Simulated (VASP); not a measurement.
# HgH3 (Pm-3m) in VASP: single point with PBE

Aim: the single point of HgH3 with PBE.

All numbers are computed with VASP 6.6.1; they aren't measurements. Logs are shortened: lines on timing, memory, paths and dates and some standing lists are left out, and cuts for length are marked.

### 1 The cell of the first run

The structure is cubic, space group Pm-3m (No. 221). Conventional cell: a = 3.301 Å, b = 3.301 Å, c = 3.301 Å, α = 90.00°, β = 90.00°, γ = 90.00°. Within 3.1 Å of Hg (site symmetry m-3m) lie 12 H at 2.33 Å. H (site symmetry 4/mmm) has 8 H at 2.33 Å and 4 Hg at 2.33 Å within 3.1 Å. Within 3.1 Å of H (site symmetry 4/mmm) lie 4 Hg at 2.33 Å and 8 H at 2.33 Å.

### 2 Single point, PBE

Contents of INCAR:

```
  PREC = Accurate
  ENCUT = 500
  EDIFF = 1E-6
  ISMEAR = 0
  SIGMA = 0.1
  LREAL = False
  LASPH = True
  NELM = 120
  ALGO = Normal
  ISIF = 2
  LWAVE = False
  LCHARG = False
  GGA = PE
  NBANDS = 25
  GGA_COMPAT = False
```

Contents of KPOINTS:

```
regular mesh
0
Gamma
  8 8 4
```

Contents of POSCAR:

```
HgH3
1.0
   -3.3014021301      0.0000000000      0.0000000000
    0.0000000000      0.0000000000     -3.3014021301
    0.0000000000     -6.6028042603      0.0000000000
Hg H
2 6
Direct
    0.0000000000      0.0000000000      1.0000000000
    1.0000000000      0.0000000000      0.5000000000
    1.0000000000      0.5000000000      0.7500000000
    1.0000000000      0.5000000000      0.2500000000
    0.5000000000      0.5000000000      0.5000000000
    0.5000000000      0.5000000000      1.0000000000
    0.5000000000      1.0000000000      0.7500000000
    0.5000000000      1.0000000000      0.2500000000
```

Potentials or basis: VASP PAW PBE potentials, release 64 (Hg, H).

The run is started by

```bash
> cat potpaw_PBE.64/Hg/POTCAR potpaw_PBE.64/H/POTCAR > POTCAR
> mpirun -np 1 vasp_std > vasp.out
```

OUTCAR:

```text
PREC = Accurate
   ENCUT = 500
   EDIFF = 1E-6
   ISMEAR = 0
   LREAL = False
   LASPH = True
   NELM = 120
   ISIF = 2
   GGA = PE

 ion  position               nearest neighbor table
   1  0.000  0.000  0.000-   6 2.33   6 2.33   6 2.33   6 2.33   8 2.33   3 2.33   4 2.33   4 2.33
                             3 2.33   7 2.33   8 2.33   7 2.33   2 3.30   2 3.30
   2  0.000  0.000  0.500-   5 2.33   5 2.33   5 2.33   5 2.33   8 2.33   3 2.33   4 2.33   4 2.33
                             3 2.33   7 2.33   8 2.33   7 2.33   1 3.30   1 3.30
   3  0.000  0.500  0.750-   1 2.33   2 2.33   1 2.33   2 2.33
   4  0.000  0.500  0.250-   1 2.33   2 2.33   1 2.33   2 2.33
   5  0.500  0.500  0.500-   2 2.33   2 2.33   2 2.33   2 2.33
   6  0.500  0.500  0.000-   1 2.33   1 2.33   1 2.33   1 2.33
   7  0.500  0.000  0.750-   1 2.33   2 2.33   1 2.33   2 2.33
   8  0.500  0.000  0.250-   1 2.33   2 2.33   1 2.33   2 2.33

  LATTYP: Found a simple tetragonal cell.
 ALAT       =     3.3014021301
 C/A-ratio  =     2.0000000000

  Lattice vectors:

 A1 = (  -3.3014021301,   0.0000000000,   0.0000000000)
 A2 = (   0.0000000000,   0.0000000000,  -3.3014021301)
 A3 = (   0.0000000000,  -6.6028042603,   0.0000000000)

Analysis of symmetry for initial positions (statically):
=====================================================================
 Subroutine PRICEL returns following result:

  LATTYP: Found a simple cubic cell.
 ALAT       =     3.3014021301

  Lattice vectors:

 A1 = (  -3.3014021301,   0.0000000000,   0.0000000000)
 A2 = (   0.0000000000,   0.0000000000,  -3.3014021301)
 A3 = (   0.0000000000,  -3.3014021302,   0.0000000000)

   2 primitive cells build up your supercell.

 Routine SETGRP: Setting up the symmetry group for a
 simple tetragonal supercell.

 Subroutine GETGRP returns: Found 16 space group operations
 (whereof 16 operations were pure point group operations)
 out of a pool of 16 trial point group operations.

The static configuration has the point symmetry D_4h.

Analysis of symmetry for dynamics (positions and initial velocities):
=====================================================================
 Subroutine PRICEL returns following result:

  LATTYP: Found a simple cubic cell.
 ALAT       =     3.3014021301

  Lattice vectors:

 A1 = (  -3.3014021301,   0.0000000000,   0.0000000000)
 A2 = (   0.0000000000,   0.0000000000,  -3.3014021301)
 A3 = (   0.0000000000,  -3.3014021302,   0.0000000000)

   2 primitive cells build up your supercell.

 Routine SETGRP: Setting up the symmetry group for a
 simple tetragonal supercell.

 Subroutine GETGRP returns: Found 16 space group operations
 (whereof 16 operations were pure point group operations)
 out of a pool of 16 trial point group operations.

The dynamic configuration has the point symmetry D_4h.

 Subroutine INISYM returns: Found 16 space group operations
 (whereof 16 operations are pure point group operations),
 and found     2 'primitive' translations

----------------------------------------------------------------------------------------

                                     Primitive cell

  volume of cell :      35.9828

  direct lattice vectors                    reciprocal lattice vectors
    -3.301402130  0.000000000  0.000000000    -0.302901604  0.000000000  0.000000000
     0.000000000  0.000000000 -3.301402130     0.000000000  0.000000000 -0.302901604
     0.000000000 -3.301402130  0.000000000     0.000000000 -0.302901604  0.000000000

  length of vectors
     3.301402130  3.301402130  3.301402130     0.302901604  0.302901604  0.302901604

  position of ions in fractional coordinates (direct lattice)
     0.000000000  0.000000000  0.000000000
     0.000000000  0.500000000  0.500000000
     0.500000000  0.500000000  0.000000000
     0.500000000  0.000000000  0.500000000

  ion indices of the primitive-cell ions
   primitive index   ion index
                 1           1
                 2           3
                 3           6
                 4           7

----------------------------------------------------------------------------------------

 KPOINTS: regular mesh

Automatic generation of k-mesh.
 Grid dimensions read from file:
 generate k-points for:    8    8    4

 Generating k-lattice:

  Cartesian coordinates                     Fractional coordinates (reciprocal lattice)
    -0.037862700  0.000000000  0.000000000     0.125000000  0.000000000  0.000000000
     0.000000000  0.000000000 -0.037862700     0.000000000  0.125000000  0.000000000
     0.000000000 -0.037862700  0.000000000     0.000000000  0.000000000  0.250000000

  Length of vectors
     0.037862700  0.037862700  0.037862700

  Shift w.r.t. Gamma in fractional coordinates (k-lattice)
     0.000000000  0.000000000  0.000000000

 Subroutine IBZKPT returns following result:
 ===========================================

 Found     45 irreducible k-points:

 Following reciprocal coordinates:
            Coordinates               Weight
  0.000000  0.000000  0.000000      1.000000
  0.125000  0.000000  0.000000      4.000000
  0.250000  0.000000  0.000000      4.000000
  0.375000  0.000000  0.000000      4.000000
  0.500000  0.000000  0.000000      2.000000
  0.125000  0.125000  0.000000      4.000000
[... 16 lines left out ...]
  0.375000  0.125000  0.250000     16.000000
  0.500000  0.125000  0.250000      8.000000
 [... further k-points ...]
   k-points           NKPTS =     45   k-points in BZ     NKDIM =     45   number of bands    NBANDS=     25
   number of dos      NEDOS =    301   number of ions     NIONS =      8
   total plane-waves  NPLWV =  27648
   dimension x,y,z NGX =    24 NGY =   24 NGZ =   48
   dimension x,y,z NGXF=    48 NGYF=   48 NGZF=   96
   ions per type =               2   6
   NGX,Y,Z   is equivalent  to a cutoff of  12.09, 12.09, 12.09 a.u.
   NGXF,Y,Z  is equivalent  to a cutoff of  24.17, 24.17, 24.17 a.u.
 SYSTEM =  unknown system
   PREC   = accura    normal or accurate (medium, high low for compatibility)
   ISTART =      0    job   : 0-new  1-cont  2-samecut
   ICHARG =      2    charge: 1-file 2-atom 10-const
   ISPIN  =      1    spin polarized calculation?
   LNONCOLLINEAR =      F non collinear calculations
   LSORBIT =      F    spin-orbit coupling
   LASPH  =      T    aspherical Exc in radial PAW
   ENCUT  =  500.0 eV  36.75 Ry    6.06 a.u.   6.02  6.02 12.04*2*pi/ulx,y,z
   NELM   =    120;   NELMIN=  2; NELMDL= -5     # of ELM steps
   EDIFF  = 0.1E-05   stopping-criterion for ELM
   LREAL  =      F    real-space projection
   EDIFFG = 0.1E-04   stopping-criterion for IOM
   NSW    =      0    number of steps for IOM
   IBRION =     -1    ionic relax: 0-MD 1-quasi-New 2-CG
   NFREE  =      0    steps in history (QN), initial steepest desc. (CG)
   ISIF   =      2    stress and relaxation
   ISYM   =      2    0-nonsym 1-usesym 2-fastsym
   POTIM  = 0.5000    time-step for ionic-motion
   TEBEG  =    0.0;   TEEND  =   0.0 temperature during run
   PSTRESS=    0.0 pullay stress
   NELECT =      30.0000    total number of electrons
   NUPDOWN=      -1.0000    fix difference up-down
   EMIN   =  10.00;   EMAX   =-10.00  energy-range for DOS
   EFERMI =   0.00;   METHOD = LEGACY
   ISMEAR =     0;   SIGMA  =   0.10  broadening in eV -4-tet -1-fermi 0-gaus
   EFERMI_NEDOS =   21; number of points for ismear=-14 and -15
   IALGO  =     38    algorithm
   IMIX   =      4    mixing-type and parameters
     AMIX     =   0.40;   BMIX     =  1.00
     AMIX_MAG =   1.60;   BMIX_MAG =  1.00
  volume/ion in A,a.u.               =       9.00        60.71
  Fermi-wavevector in a.u.,A,eV,Ry     =   1.222945  2.311030 20.348789  1.495594
  Thomas-Fermi vector in A             =   2.358073
   LORBIT       =      0    0 simple, 1 ext, 2 COOP (PROOUT), +10 PAW based schemes
   GGA     = PE    functional components
   LHFCALC =     F    Hartree Fock is set to
   AEXX    =    0.0000 exact exchange contribution
   IVDW    =     0    specifies the selected vdW correction
   LEPSILON=     F    determine dielectric tensor
   LRPA    =     F    only Hartree local field effects (RPA)
 non-spin polarized calculation
 Gauss-broadening in eV      SIGMA  =   0.10
  energy-cutoff  :      500.00
  volume of cell :       71.97
 maximum number of plane-waves:      1856
   NGX = 13   NGY = 13   NGZ = 25

 number of electron      29.9999983 magnetization

 Free energy of the ion-electron system (eV)
  ---------------------------------------------------
  ext. energy  EPLUGINS =         0.00000000
  ---------------------------------------------------
  free energy    TOTEN  =       -11.20923375 eV

  energy without entropy =      -11.18417973  energy(sigma->0) =      -11.19670674

 E-fermi :   1.9113     XC(G=0): -10.5160

 val. band max:        1.8960310234   @ k =   0.3750   0.2500   0.5000
 cond. band min:       1.9121532072   @ k =   0.3750   0.1250   0.5000
 fundamental gap:      0.0161221838
 Fermi energy:         1.9113458505

 k-point     1 :       0.0000    0.0000    0.0000
  band No.  band energies     occupation
      1      -8.7035      2.00000
      2      -6.5776      2.00000
      3      -6.0479      2.00000
      4      -6.0479      2.00000
      5      -5.6739      2.00000
      6      -4.9734      2.00000
[... 17 lines left out ...]
     24      12.7407      0.00000
     25      14.4946      0.00000

 k-point     2 :       0.1250    0.0000    0.0000
  band No.  band energies     occupation
      1      -8.4741      2.00000
      2      -6.3657      2.00000
      3      -5.9968      2.00000
      4      -5.9589      2.00000
      5      -5.5825      2.00000
      6      -5.5381      2.00000
[... 17 lines left out ...]
     24      11.5405      0.00000
     25      14.6066      0.00000
[... 586 lines left out ...]
     24      13.2099      0.00000
     25      13.6333      0.00000

 k-point    24 :       0.5000    0.1250    0.2500
  band No.  band energies     occupation
      1      -6.3197      2.00000
      2      -6.1603      2.00000
      3      -5.6622      2.00000
      4      -5.5025      2.00000
      5      -5.4589      2.00000
      6      -5.2116      2.00000
[... 17 lines left out ...]
     24      13.1904      0.00000
     25      13.3328      0.00000

 [... further k-points ...]

------------------------ aborting loop because EDIFF is reached ----------------------------------------

  FORCE on cell =-STRESS in cart. coord.  units (eV):
  Direction    XX          YY          ZZ          XY          YZ          ZX
  --------------------------------------------------------------------------------------
  -------------------------------------------------------------------------------------
  Total        0.0001164      0.0000308      0.0001164      0.0000000      0.0000000      0.0000000
  in kB        0.0025913      0.0006849      0.0025913      0.0000000      0.0000000      0.0000000
  external PRESSURE =       0.0019558 kB  Pullay stress =       0.0000000 kB

 VOLUME and BASIS-vectors are now :
 -----------------------------------------------------------------------------
  energy-cutoff  :      500.00
  volume of cell :       71.97
      direct lattice vectors                 reciprocal lattice vectors
    -3.301402130  0.000000000  0.000000000    -0.302901604  0.000000000  0.000000000
     0.000000000  0.000000000 -3.301402130     0.000000000  0.000000000 -0.302901604
     0.000000000 -6.602804260  0.000000000     0.000000000 -0.151450802  0.000000000

 POSITION                                       TOTAL-FORCE (eV/Angst)
 -----------------------------------------------------------------------------------
      0.00000      0.00000      0.00000        -0.000000     -0.000000      0.000000
      0.00000     -3.30140      0.00000        -0.000000      0.000000      0.000000
      0.00000     -4.95210     -1.65070        -0.000000     -0.000000      0.000000
      0.00000     -1.65070     -1.65070        -0.000000      0.000000      0.000000
     -1.65070     -3.30140     -1.65070         0.000000     -0.000000     -0.000000
     -1.65070      0.00000     -1.65070         0.000000     -0.000000     -0.000000
     -1.65070     -4.95210      0.00000        -0.000000     -0.000000      0.000000
     -1.65070     -1.65070      0.00000        -0.000000      0.000000      0.000000
 -----------------------------------------------------------------------------------
    total drift:                               -0.000000     -0.000000     -0.000000

  FREE ENERGIE OF THE ION-ELECTRON SYSTEM (eV)
  ---------------------------------------------------
  free  energy   TOTEN  =       -11.2092337507 eV

  energy  without entropy=      -11.1841797345  energy(sigma->0) =      -11.19670674
```

It took 39 s on 1 thread of Intel Xeon 8481C, shared host; peak memory 0.21 GiB.

What came out:

| Quantity | Value |
| --- | --- |
| Free energy | -11.2092 eV |
| Pressure | 0.0 GPa |
| Band gap on the k mesh | zero (bands 15 and 16 overlap by 2.72 eV) |

Caveat: spin-orbit coupling is left out, which moves the levels of the heavy elements.
